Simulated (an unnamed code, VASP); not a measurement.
# GaAs in VASP and in the unnamed code

The input POSCAR:

```
GaAs
1.0
    0.0825090147      2.8306015573      2.8306015573
    2.8306015573      0.0825090147      2.8306015573
    2.8306015573      2.8306015573      0.0825090147
Ga As
1 1
Direct
    0.0020580243      0.0020580243      0.0020580243
    0.2479419757      0.2479419757      0.2479419757
```

Contents of INCAR.step1:

```
SYSTEM = GaAs
ALGO = Normal
EDIFF = 1E-5
ENCUT = 520
GGA = PE
ISIF = 2
ISMEAR = 0
KPAR = 4
LASPH = .True.
LCHARG = .False.
LREAL = .False.
LWAVE = .True.
NBANDS = 16
NELM = 80
PREC = Accurate
SIGMA = 0.01
```

The input INCAR.step2:

```
SYSTEM = GaAs
ALGO = Normal
EDIFF = 1E-7
ENCUT = 520
GGA = PE
HFSCREEN = 0.2079
ISIF = 2
ISMEAR = 0
ISTART = 1
KPAR = 4
LASPH = .True.
LCHARG = .False.
LHFCALC = .True.
LREAL = .False.
LWAVE = .False.
NBANDS = 16
NELM = 80
PREC = Accurate
PRECFOCK = Normal
SIGMA = 0.01
```

The input KPOINTS:

```
k-points
0
Gamma
  6 6 6
  0 0 0
```

Input for the unnamed code:

```yaml
crystal:
  lattice:
    - [0.0825090147, 2.8306015573, 2.8306015573]
    - [2.8306015573, 0.0825090147, 2.8306015573]
    - [2.8306015573, 2.8306015573, 0.0825090147]
  atoms:
    - { symbol: Ga, position: [0.0020580243, 0.0020580243, 0.0020580243] }
    - { symbol: As, position: [0.2479419757, 0.2479419757, 0.2479419757] }
kpoints:
  mp_grid: { grid: [6, 6, 6] }
  band_path:
    path:
      - [0.0, 0.0, 0.0]
      - [-0.5, -0.5, 0.0]
      - [-0.375, -0.375, 0.25]
      - [-0.375, 0.0, 0.375]
      - [0.0, 0.0, 0.5]
      - [-0.5, -0.25, 0.25]
    npoints: 1
hamiltonian:
  xc: hse06
scf:
  occupations: { method: fixed }
  n_extra_bands: 4
output:
  forces: true
  stress: true
  eigenvalues: true
```

Change from the starting cell: epitaxial_111 strain -3.0%.

Alike in both runs: task single point; functional HSE06; k mesh 6 × 6 × 6; no spin polarisation.

|  | VASP | unnamed code |
| --- | --- | --- |
| version | VASP 6.6.1 | unnamed code |
| potentials or method | VASP PAW PBE potentials, release 64 (Ga_d, As) | plane waves, PAW |
| plane-wave cutoff (eV) | 520 | 420 |
| occupations | gaussian, width 0.01 eV | fixed |
| valence electrons in the cell | 18 | 28 |

VASP gave:

| Property | Result |
| --- | --- |
| gap on the k mesh at the Fermi level (eV) | 1.53 |
| pressure (GPa) | 4.4 |
| traceless stress, the component that is largest in VASP (GPa) | -1.95 |
| rms of the force components (eV/Å) | 0.002 |

Question: Which values does the unnamed code return?

Answer: gap on the k mesh at the Fermi level (eV): 1.53; pressure (GPa): 4.6; traceless stress, the component that is largest in VASP (GPa): -1.96; rms of the force components (eV/Å): 0.005.

Atom by atom the forces differ by 0.003 eV/Å (rms over components). VASP's potentials hold 18 valence electrons a cell and the unnamed code's 28, so a difference there can come from the potentials and not from the codes. The unnamed code's warnings: stress exchange threshold loose, stress scf threshold loose.

Time and hardware:

- unnamed code: 46 s of wall time on 1 NVIDIA H100 GPU, with 2 threads of an AMD EPYC 7R13 (Zen 3).

Each time is that of a single run on a shared host, so it is rough. A time includes anything else that the run computed. The unnamed code was a development build.
